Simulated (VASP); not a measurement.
# ZrBrCl3 (Pm-3m) in VASP: a series of runs

Runs on ZrBrCl3. Level: PBE. Tasks: single point.

Program: VASP 6.6.1. These are calculated values, not measurements. Logs are shortened: lines on timing, memory, paths and dates and some standing lists are left out, and cuts for length are marked.

## 1. The cell of the first run

Symmetry: Pm-3m, No. 221, cubic system. The conventional cell has a = 5.180 Å, b = 5.180 Å, c = 5.180 Å, α = 90.00°, β = 90.00°, γ = 90.00°. Zr (site symmetry m-3m) has 12 Cl at 3.66 Å and 8 Br at 4.49 Å within 4.8 Å. Br (site symmetry m-3m) has 6 Cl at 2.59 Å within 3.4 Å. Within 3.4 Å of Cl (site symmetry 4/mmm) lie 2 Br at 2.59 Å.

The cell was generated, and may not be a known phase.

## 2. Single point, PBE

Input file INCAR:

```
SYSTEM = ZrBrCl3
PREC = Accurate ; ENCUT = 500
EDIFF = 1E-6 ; ISMEAR = 0
SIGMA = 0.1 ; LREAL = .FALSE.
LASPH = .TRUE. ; NELM = 120
ALGO = Normal ; ISIF = 2
LWAVE = .FALSE. ; LCHARG = .FALSE.
GGA = PE ; NBANDS = 28
GGA_COMPAT = .FALSE.
```

Input file KPOINTS:

```
regular mesh
0
G
  4 4 4
  0 0 0
```

Input file POSCAR:

```
ZrBrCl3
1.0
    5.1795106800      0.0000000000      0.0000000000
    0.0000000000      5.1795106800      0.0000000000
    0.0000000000      0.0000000000      5.1795106800
Zr Br Cl
1 1 3
Direct
    0.0000000000      0.0000000000      0.0000000000
    0.5000000000      0.5000000000      0.5000000000
    0.0000000000      0.5000000000      0.5000000000
    0.5000000000      0.5000000000      0.0000000000
    0.5000000000      0.0000000000      0.5000000000
```

Potentials or basis: VASP PAW PBE potentials, release 64 (Zr_sv, Br, Cl).

Run with:

```bash
cat potpaw_PBE.64/Zr_sv/POTCAR potpaw_PBE.64/Br/POTCAR potpaw_PBE.64/Cl/POTCAR > POTCAR
mpirun -np 1 vasp_std > vasp.out
```

OUTCAR:

```text
SYSTEM = ZrBrCl3
   PREC = Accurate
   ENCUT = 500
   EDIFF = 1E-6
   ISMEAR = 0
   LREAL = .FALSE.
   LASPH = .TRUE.
   NELM = 120
   ISIF = 2
   GGA = PE

 ion  position               nearest neighbor table
   1  0.000  0.000  0.000-
   2  0.500  0.500  0.500-   3 2.59   4 2.59   5 2.59   4 2.59   5 2.59   3 2.59
   3  0.000  0.500  0.500-   2 2.59   2 2.59
   4  0.500  0.500  0.000-   2 2.59   2 2.59
   5  0.500  0.000  0.500-   2 2.59   2 2.59

  LATTYP: Found a simple cubic cell.
 ALAT       =     5.1795106800

  Lattice vectors:

 A1 = (   5.1795106800,   0.0000000000,   0.0000000000)
 A2 = (   0.0000000000,   5.1795106800,   0.0000000000)
 A3 = (   0.0000000000,   0.0000000000,   5.1795106800)

Analysis of symmetry for initial positions (statically):
=====================================================================
 Subroutine PRICEL returns:
 Original cell was already a primitive cell.

 Routine SETGRP: Setting up the symmetry group for a
 simple cubic supercell.

 Subroutine GETGRP returns: Found 48 space group operations
 (whereof 48 operations were pure point group operations)
 out of a pool of 48 trial point group operations.

The static configuration has the point symmetry O_h .

Analysis of symmetry for dynamics (positions and initial velocities):
=====================================================================
 Subroutine PRICEL returns:
 Original cell was already a primitive cell.

 Routine SETGRP: Setting up the symmetry group for a
 simple cubic supercell.

 Subroutine GETGRP returns: Found 48 space group operations
 (whereof 48 operations were pure point group operations)
 out of a pool of 48 trial point group operations.

The dynamic configuration has the point symmetry O_h .

 Subroutine INISYM returns: Found 48 space group operations
 (whereof 48 operations are pure point group operations),
 and found     1 'primitive' translations

----------------------------------------------------------------------------------------

                                     Primitive cell

  volume of cell :     138.9524

  direct lattice vectors                    reciprocal lattice vectors
     5.179510680  0.000000000  0.000000000     0.193068431  0.000000000  0.000000000
     0.000000000  5.179510680  0.000000000     0.000000000  0.193068431  0.000000000
     0.000000000  0.000000000  5.179510680     0.000000000  0.000000000  0.193068431

  length of vectors
     5.179510680  5.179510680  5.179510680     0.193068431  0.193068431  0.193068431

  position of ions in fractional coordinates (direct lattice)
     0.000000000  0.000000000  0.000000000
     0.500000000  0.500000000  0.500000000
     0.000000000  0.500000000  0.500000000
     0.500000000  0.500000000  0.000000000
     0.500000000  0.000000000  0.500000000

  ion indices of the primitive-cell ions
   primitive index   ion index
                 1           1
                 2           2
                 3           3
                 4           4
                 5           5

----------------------------------------------------------------------------------------

 KPOINTS: regular mesh

Automatic generation of k-mesh.
 Grid dimensions read from file:
 generate k-points for:    4    4    4

 Generating k-lattice:

  Cartesian coordinates                     Fractional coordinates (reciprocal lattice)
     0.048267108  0.000000000  0.000000000     0.250000000  0.000000000  0.000000000
     0.000000000  0.048267108  0.000000000     0.000000000  0.250000000  0.000000000
     0.000000000  0.000000000  0.048267108     0.000000000  0.000000000  0.250000000

  Length of vectors
     0.048267108  0.048267108  0.048267108

  Shift w.r.t. Gamma in fractional coordinates (k-lattice)
     0.000000000  0.000000000  0.000000000

 Subroutine IBZKPT returns following result:
 ===========================================

 Found     10 irreducible k-points:

 Following reciprocal coordinates:
            Coordinates               Weight
  0.000000  0.000000  0.000000      1.000000
  0.250000  0.000000  0.000000      6.000000
  0.500000  0.000000  0.000000      3.000000
  0.250000  0.250000  0.000000     12.000000
  0.500000  0.250000  0.000000     12.000000
  0.500000  0.500000  0.000000      3.000000
  0.250000  0.250000  0.250000      8.000000
  0.500000  0.250000  0.250000     12.000000
  0.500000  0.500000  0.250000      6.000000
  0.500000  0.500000  0.500000      1.000000
   k-points           NKPTS =     10   k-points in BZ     NKDIM =     10   number of bands    NBANDS=     28
   number of dos      NEDOS =    301   number of ions     NIONS =      5
   total plane-waves  NPLWV =  64000
   dimension x,y,z NGX =    40 NGY =   40 NGZ =   40
   dimension x,y,z NGXF=    80 NGYF=   80 NGZF=   80
   ions per type =               1   1   3
   NGX,Y,Z   is equivalent  to a cutoff of  12.84, 12.84, 12.84 a.u.
   NGXF,Y,Z  is equivalent  to a cutoff of  25.68, 25.68, 25.68 a.u.
 SYSTEM =  ZrBrCl3
   PREC   = accura    normal or accurate (medium, high low for compatibility)
   ISTART =      0    job   : 0-new  1-cont  2-samecut
   ICHARG =      2    charge: 1-file 2-atom 10-const
   ISPIN  =      1    spin polarized calculation?
   LNONCOLLINEAR =      F non collinear calculations
   LSORBIT =      F    spin-orbit coupling
   LASPH  =      T    aspherical Exc in radial PAW
   ENCUT  =  500.0 eV  36.75 Ry    6.06 a.u.   9.44  9.44  9.44*2*pi/ulx,y,z
   NELM   =    120;   NELMIN=  2; NELMDL= -5     # of ELM steps
   EDIFF  = 0.1E-05   stopping-criterion for ELM
   LREAL  =      F    real-space projection
   EDIFFG = 0.1E-04   stopping-criterion for IOM
   NSW    =      0    number of steps for IOM
   IBRION =     -1    ionic relax: 0-MD 1-quasi-New 2-CG
   NFREE  =      0    steps in history (QN), initial steepest desc. (CG)
   ISIF   =      2    stress and relaxation
   ISYM   =      2    0-nonsym 1-usesym 2-fastsym
   POTIM  = 0.5000    time-step for ionic-motion
   TEBEG  =    0.0;   TEEND  =   0.0 temperature during run
   PSTRESS=    0.0 pullay stress
   NELECT =      40.0000    total number of electrons
   NUPDOWN=      -1.0000    fix difference up-down
   EMIN   =  10.00;   EMAX   =-10.00  energy-range for DOS
   EFERMI =   0.00;   METHOD = LEGACY
   ISMEAR =     0;   SIGMA  =   0.10  broadening in eV -4-tet -1-fermi 0-gaus
   EFERMI_NEDOS =   21; number of points for ismear=-14 and -15
   IALGO  =     38    algorithm
   IMIX   =      4    mixing-type and parameters
     AMIX     =   0.40;   BMIX     =  1.00
     AMIX_MAG =   1.60;   BMIX_MAG =  1.00
  volume/ion in A,a.u.               =      27.79       187.54
  Fermi-wavevector in a.u.,A,eV,Ry     =   1.080951  2.042702 15.897803  1.168456
  Thomas-Fermi vector in A             =   2.216955
   LORBIT       =      0    0 simple, 1 ext, 2 COOP (PROOUT), +10 PAW based schemes
   GGA     = PE    functional components
   LHFCALC =     F    Hartree Fock is set to
   AEXX    =    0.0000 exact exchange contribution
   IVDW    =     0    specifies the selected vdW correction
   LEPSILON=     F    determine dielectric tensor
   LRPA    =     F    only Hartree local field effects (RPA)
 non-spin polarized calculation
 Gauss-broadening in eV      SIGMA  =   0.10
  energy-cutoff  :      500.00
  volume of cell :      138.95
 maximum number of plane-waves:      3575
 NGX is ok and might be reduce to    40

 number of electron      40.0000005 magnetization

 Free energy of the ion-electron system (eV)
  ---------------------------------------------------
  ext. energy  EPLUGINS =         0.00000000
  ---------------------------------------------------
  free energy    TOTEN  =       -11.82110541 eV

  energy without entropy =      -11.74014593  energy(sigma->0) =      -11.78062567

 E-fermi :   3.8941     XC(G=0):  -8.6670

 val. band max:        3.8930922884   @ k =   0.2500   0.0000   0.0000
 cond. band min:       3.9099263160   @ k =   0.2500   0.2500   0.0000
 fundamental gap:      0.0168340277
 Fermi energy:         3.8941352854

 k-point     1 :       0.0000    0.0000    0.0000
  band No.  band energies     occupation
      1     -47.2039      2.00000
      2     -25.1754      2.00000
      3     -25.1754      2.00000
      4     -25.1754      2.00000
      5     -13.6687      2.00000
      6     -11.6017      2.00000
[... 20 lines left out ...]
     27       9.8003      0.00000
     28       9.8003      0.00000

 k-point     2 :       0.2500    0.0000    0.0000
  band No.  band energies     occupation
      1     -47.2039      2.00000
      2     -25.1762      2.00000
      3     -25.1754      2.00000
      4     -25.1754      2.00000
      5     -13.5319      2.00000
      6     -11.7332      2.00000
[... 20 lines left out ...]
     27       8.2376      0.00000
     28       9.3680      0.00000

 k-point     3 :       0.5000    0.0000    0.0000
  band No.  band energies     occupation
      1     -47.2039      2.00000
      2     -25.1769      2.00000
      3     -25.1753      2.00000
      4     -25.1753      2.00000
      5     -13.3588      2.00000
      6     -11.9189      2.00000
[... 20 lines left out ...]
     27       6.4661      0.00000
     28       8.9071      0.00000

 k-point     4 :       0.2500    0.2500    0.0000
  band No.  band energies     occupation
      1     -47.2039      2.00000
      2     -25.1761      2.00000
      3     -25.1761      2.00000
      4     -25.1753      2.00000
      5     -13.3845      2.00000
      6     -11.7593      2.00000
[... 144 lines left out ...]
     27       7.7565      0.00000
     28       8.0108      0.00000

 k-point     9 :       0.5000    0.5000    0.2500
  band No.  band energies     occupation
      1     -47.2039      2.00000
      2     -25.1767      2.00000
      3     -25.1767      2.00000
      4     -25.1759      2.00000
      5     -12.7162      2.00000
      6     -11.9018      2.00000
[... 20 lines left out ...]
     27       8.4438      0.00000
     28       8.4438      0.00000

 k-point    10 :       0.5000    0.5000    0.5000
  band No.  band energies     occupation
      1     -47.2039      2.00000
      2     -25.1766      2.00000
      3     -25.1766      2.00000
      4     -25.1766      2.00000
      5     -12.1500      2.00000
      6     -11.8991      2.00000
[... 20 lines left out ...]
     27       9.2674      0.00000
     28       9.2674      0.00000

------------------------ aborting loop because EDIFF is reached ----------------------------------------

  FORCE on cell =-STRESS in cart. coord.  units (eV):
  Direction    XX          YY          ZZ          XY          YZ          ZX
  --------------------------------------------------------------------------------------
  -------------------------------------------------------------------------------------
  Total        1.9820389      1.9820389      1.9820389     -0.0000000     -0.0000000      0.0000000
  in kB       22.8537013     22.8537013     22.8537013     -0.0000000     -0.0000000      0.0000000
  external PRESSURE =      22.8537013 kB  Pullay stress =       0.0000000 kB

 VOLUME and BASIS-vectors are now :
 -----------------------------------------------------------------------------
  energy-cutoff  :      500.00
  volume of cell :      138.95
      direct lattice vectors                 reciprocal lattice vectors
     5.179510680  0.000000000  0.000000000     0.193068431  0.000000000  0.000000000
     0.000000000  5.179510680  0.000000000     0.000000000  0.193068431  0.000000000
     0.000000000  0.000000000  5.179510680     0.000000000  0.000000000  0.193068431

 POSITION                                       TOTAL-FORCE (eV/Angst)
 -----------------------------------------------------------------------------------
      0.00000      0.00000      0.00000         0.000000      0.000000      0.000000
      2.58976      2.58976      2.58976         0.000000      0.000000      0.000000
      0.00000      2.58976      2.58976         0.000000      0.000000      0.000000
      2.58976      2.58976      0.00000         0.000000      0.000000      0.000000
      2.58976      0.00000      2.58976         0.000000      0.000000      0.000000
 -----------------------------------------------------------------------------------
    total drift:                                0.000000      0.000000     -0.000000

  FREE ENERGIE OF THE ION-ELECTRON SYSTEM (eV)
  ---------------------------------------------------
  free  energy   TOTEN  =       -11.8211054081 eV

  energy  without entropy=      -11.7401459260  energy(sigma->0) =      -11.78062567
```

It took 48 s on 1 thread of Intel Xeon 8481C, shared host; peak memory 0.25 GiB.

Results:

```
Free energy            : -11.8211 eV
Pressure               : 2.3 GPa
Band gap on the k mesh : zero (bands 20 and 21 overlap by 0.12 eV)
```

## 3. Single point, PBE, collinear spin

Input file INCAR:

```
SYSTEM = ZrBrCl3
ALGO     = Normal         ! electronic algorithm
EDIFF    = 1E-6           ! SCF threshold, eV
ENCUT    = 500            ! plane-wave cutoff, eV
GGA      = PE             ! functional
GGA_COMPAT= .False.      
ISIF     = 2              ! what is computed and relaxed
ISMEAR   = 0              ! smearing method
ISPIN    = 2              ! spin polarisation
LASPH    = .True.         ! aspherical terms in the spheres
LCHARG   = .False.        ! write CHGCAR
LMAXMIX  = 4              ! l up to which the mixer works
LORBIT   = 11             ! projections on sites
LREAL    = .False.        ! projectors in reciprocal space
LWAVE    = .False.        ! write WAVECAR
MAGMOM   = 1 0 0 0 0      ! initial moments
NBANDS   = 32             ! bands
NELM     = 200            ! most SCF steps
PREC     = Accurate       ! precision mode
SIGMA    = 0.1            ! smearing width, eV
```

Input file KPOINTS:

```
k-points
0
Gamma
  4 4 4
  0 0 0
```

POSCAR is that of step 2.

Potentials or basis: VASP PAW PBE potentials, release 64 (Zr_sv, Br, Cl).

Run with:

```bash
cat potpaw_PBE.64/Zr_sv/POTCAR potpaw_PBE.64/Br/POTCAR potpaw_PBE.64/Cl/POTCAR > POTCAR
mpirun -np 1 vasp_std > vasp.out
```

OUTCAR:

```text
SYSTEM = ZrBrCl3
   EDIFF = 1E-6
   ENCUT = 500
   GGA = PE
   ISIF = 2
   ISMEAR = 0
   ISPIN = 2
   LASPH = .True.
   LORBIT = 11
   LREAL = .False.
   NELM = 200
   PREC = Accurate

 ion  position               nearest neighbor table
   1  0.000  0.000  0.000-
   2  0.500  0.500  0.500-   3 2.59   4 2.59   5 2.59   4 2.59   5 2.59   3 2.59
   3  0.000  0.500  0.500-   2 2.59   2 2.59
   4  0.500  0.500  0.000-   2 2.59   2 2.59
   5  0.500  0.000  0.500-   2 2.59   2 2.59

  LATTYP: Found a simple cubic cell.
 ALAT       =     5.1795106800

  Lattice vectors:

 A1 = (   5.1795106800,   0.0000000000,   0.0000000000)
 A2 = (   0.0000000000,   5.1795106800,   0.0000000000)
[... 912 lines left out ...]

 POSITION                                       TOTAL-FORCE (eV/Angst)
 -----------------------------------------------------------------------------------
      0.00000      0.00000      0.00000         0.000000      0.000000      0.000000
      2.58976      2.58976      2.58976         0.000000      0.000000      0.000000
      0.00000      2.58976      2.58976         0.000000      0.000000      0.000000
      2.58976      2.58976      0.00000         0.000000      0.000000      0.000000
      2.58976      0.00000      2.58976         0.000000      0.000000      0.000000
 -----------------------------------------------------------------------------------
    total drift:                                0.000000      0.000000     -0.000000

  FREE ENERGIE OF THE ION-ELECTRON SYSTEM (eV)
  ---------------------------------------------------
  free  energy   TOTEN  =       -12.5300766241 eV

  energy  without entropy=      -12.4871454259  energy(sigma->0) =      -12.50861102

 total charge

# of ion       s       p       d       tot
------------------------------------------
    1        2.038   5.877   1.689   9.603
    2        1.680   3.021   0.086   4.787
    3        1.627   3.422   0.000   5.049
    4        1.627   3.422   0.000   5.049
    5        1.627   3.422   0.000   5.049
--------------------------------------------------
tot          8.599  19.163   1.775  29.537

 magnetization (x)

# of ion       s       p       d       tot
------------------------------------------
    1        0.023   0.007   1.583   1.612
    2       -0.001  -0.013  -0.000  -0.014
    3        0.003  -0.020   0.000  -0.017
    4        0.003  -0.020   0.000  -0.017
    5        0.003  -0.020   0.000  -0.017
--------------------------------------------------
tot          0.030  -0.066   1.583   1.546
```

Run time: 2.3 min. Hardware: 1 thread of Intel Xeon 8481C, shared host; peak memory 0.32 GiB.

What came out:

```yaml
Free_energy: -12.5301 eV
Pressure: 3.4 GPa
Net_moment: 2.20 μB per cell
Site_moments: Zr +1.61; Br -0.01; Cl -0.02 μB
Valence_electrons_inside_the_program's_atomic_spheres: Zr 9.60; Br 4.79; Cl 5.05
```

Levels at points of the mesh, in eV from the Fermi level:
Spin up:
```
           k point  band 19  band 20  band 21  band 22  band 23  band 24
(0.00, 0.00, 0.00)    -0.88    -0.74     0.07     0.07     0.07     1.70
(0.50, 0.00, 0.00)    -0.48    -0.28     0.12     0.58     0.58     1.33
(0.50, 0.50, 0.00)    -2.36    -0.41    -0.14     0.20     0.61     0.61
(0.50, 0.50, 0.50)    -2.77    -2.77    -0.32    -0.32     0.08     0.08
```
Spin down:
| k point | band 16 | band 17 | band 18 | band 19 | band 20 | band 21 | band 22 | band 23 |
| --- | --- | --- | --- | --- | --- | --- | --- | --- |
| (0.00, 0.00, 0.00) | -3.41 | -3.41 | 0.21 | 0.95 | 0.95 | 0.95 | 1.11 | 1.11 |
| (0.50, 0.00, 0.00) | -3.48 | -3.37 | -2.16 | 1.03 | 1.42 | 1.42 | 1.48 | 1.68 |
| (0.50, 0.50, 0.00) | -3.13 | -2.83 | -2.36 | -2.36 | 1.09 | 1.50 | 1.50 | 1.52 |
| (0.50, 0.50, 0.50) | -2.96 | -2.83 | -2.79 | -2.79 | -2.79 | 0.97 | 0.97 | 0.97 |

Caveat: the cell stands under pressure.
